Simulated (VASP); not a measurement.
# CaAl15N15 (a cell with a defect): single point with LDA

System: CaAl15N15 (a cell with a defect).

```
Al Ca N
1.0
     6.25951    0.00000    0.00000
    -3.12976    5.42090    0.00000
     0.00000    0.00000   10.03481
Al Ca N
15 1 15
Cartesian
  1.6529 0.8572 2.6137
  1.5561 0.9179 7.5734
  0.0094 1.8060 10.0336
  0.0187 3.6219 2.4944
  -1.5912 4.5568 4.9187
  -0.0259 3.6311 7.5427
  -1.5748 4.5193 10.0455
  4.7050 0.8922 2.4950
  3.0902 1.8193 4.9207
  4.6717 0.9282 7.5432
  3.1280 1.8205 10.0454
  3.1272 3.6174 2.5339
  1.5023 4.5600 4.9830
  3.1075 3.6375 7.4755
  1.5658 4.5203 10.0277
  0.1948 1.7022 4.9519
  0.0661 1.7790 1.9402
  1.5726 0.9040 9.4627
  -0.0035 1.8148 7.1517
  -0.0501 3.7939 4.3248
  -1.5521 4.4833 1.8836
  -0.0199 3.6403 9.4612
  -1.5714 4.5508 6.8935
  4.5201 0.8656 4.3253
  3.1705 1.8147 1.8830
  4.6659 0.9110 9.4600
  3.1072 1.8153 6.8937
  3.0694 3.6536 4.4261
  1.5998 4.5033 1.8692
  3.1162 3.6266 9.3957
  1.5419 4.5376 6.9286
```

- Program: VASP 6.6.1
- Task: single point
- Functional: LDA
- Potentials or basis: VASP PAW LDA potentials, release 64 (Al, Ca_sv, N)
- Cutoff: 520 eV
- k mesh: 1 × 1 × 1, shifted
- Occupations: fermi-dirac, width 0.01 eV
- Spin: collinear spin
- Fixed moment: 1 μB
- Dipole correction: no
- Charge: -1
- Further INCAR settings: LREAL = Auto; ALGO = Normal; EDIFF = 1e-06; NBANDS = 90; NELECT = 131.0

```
Largest force                                         : 0.519 eV/Å
Net moment                                            : 1.00 μB per cell
Site moments                                          : Al +0.01, -0.00, +0.00, +0.06, +0.07 (each value once); Ca +0.09; N +0.00, -0.00, +0.01, +0.07 (each value once) μB
Valence electrons inside the program's atomic spheres : Al 0.80, 0.84, 0.81, 0.85, 0.83, 0.82 (each value once); Ca 8.48; N 3.76, 3.82, 3.84, 3.80, 3.81, 3.77, 3.79 (each value once)
```

Forces on the atoms (eV/Å):
```
Al  -0.054  0.009 -0.180
Al   0.131 -0.059  0.025
Al  -0.105  0.060  0.022
Al   0.165 -0.075  0.050
Al   0.024 -0.137  0.135
Al   0.099 -0.087  0.013
Al  -0.102  0.076  0.021
Al   0.164 -0.108  0.051
Al   0.125  0.056  0.145
Al   0.128 -0.051 -0.001
Al  -0.112  0.052  0.007
Al   0.070 -0.026 -0.081
Al  -0.244  0.131  0.009
Al   0.145 -0.083  0.039
Al  -0.118  0.070  0.039
Ca  -0.443  0.248 -0.108
N   -0.210  0.062  0.037
N    0.192 -0.109  0.033
N   -0.182  0.129 -0.015
N    0.274 -0.100 -0.022
N   -0.081  0.124 -0.017
N    0.210 -0.091 -0.076
N   -0.198  0.051  0.101
N    0.235 -0.174 -0.031
N   -0.152  0.063  0.000
N    0.187 -0.089 -0.049
N   -0.163  0.060  0.126
N    0.168 -0.088 -0.102
N   -0.164  0.087 -0.057
N    0.158 -0.096  0.005
N   -0.146  0.095 -0.120
```

It took 12 min on 1 thread of Intel Xeon 8481C (shared host), peak memory 0.52 GiB.

Caveat: the k points lie up to 0.58 Å⁻¹ apart; the cell carries a net charge on a neutralising background, which shifts energy and pressure; the total moment is fixed, so each spin has its own Fermi level and the state may be an excited one.
